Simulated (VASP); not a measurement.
A run of VASP 6.6.1 is set up as follows.

Contents of INCAR:

```
SYSTEM = AlNi
ALGO = Normal ; EDIFF = 1E-6
ENCUT = 520 ; GGA = PE
ISIF = 2 ; ISMEAR = 0
LASPH = .True. ; LCHARG = .False.
LREAL = .False. ; LWAVE = .False.
NBANDS = 36 ; NELM = 100
PREC = Accurate ; SIGMA = 0.05
```

KPOINTS

```
k-points
0
Gamma
  1 1 11
  0 0 0
```

Contents of POSCAR:

```
AlNi
1.0
   11.4000000000      0.0000000000      0.0000000000
    0.0000000000     13.4000000000      0.0000000000
    0.0000000000      0.0000000000      5.0109676715
Al Ni
4 4
Direct
    0.6036049480      0.5000000000      0.0000000000
    0.5000000000      0.3473344041      0.3333333333
    0.5000000000      0.6526655959      0.3333333333
    0.3963950520      0.5000000000      0.6666666667
    0.3963950520      0.5000000000      0.1666666667
    0.6036049480      0.5000000000      0.5000000000
    0.5000000000      0.3473344041      0.8333333333
    0.5000000000      0.6526655959      0.8333333333
```

Potentials or basis: VASP PAW PBE potentials, release 64 (Al, Ni).

Command:

```bash
$ cat potpaw_PBE.64/Al/POTCAR potpaw_PBE.64/Ni/POTCAR > POTCAR
$ mpirun -np 1 vasp_std > vasp.out
```

Q: Estimate the largest force.

A: 1.269 eV/Å.

Q: Estimate the band gap on the k mesh.

A: Zero (bands 26 and 27 overlap by 0.05 eV).

Forces in eV/Å, atoms in the order of the input:
```
Al  -0.574  0.000 -0.092
Al   0.000  0.553  0.000
Al   0.000 -0.553  0.000
Al   0.574  0.000  0.092
Ni   0.923  0.000 -0.156
Ni  -0.923  0.000  0.156
Ni   0.000  1.269  0.000
Ni   0.000 -1.269  0.000
```

Spin polarisation is off, so any magnetic state and its effect on volume and gap are missing.

Timing: the PBE single point behind this (8 atoms in its input) needed 3 min (wall time) on one MPI rank of Intel Xeon 6975P-C (Granite Rapids). The host was shared with other jobs.
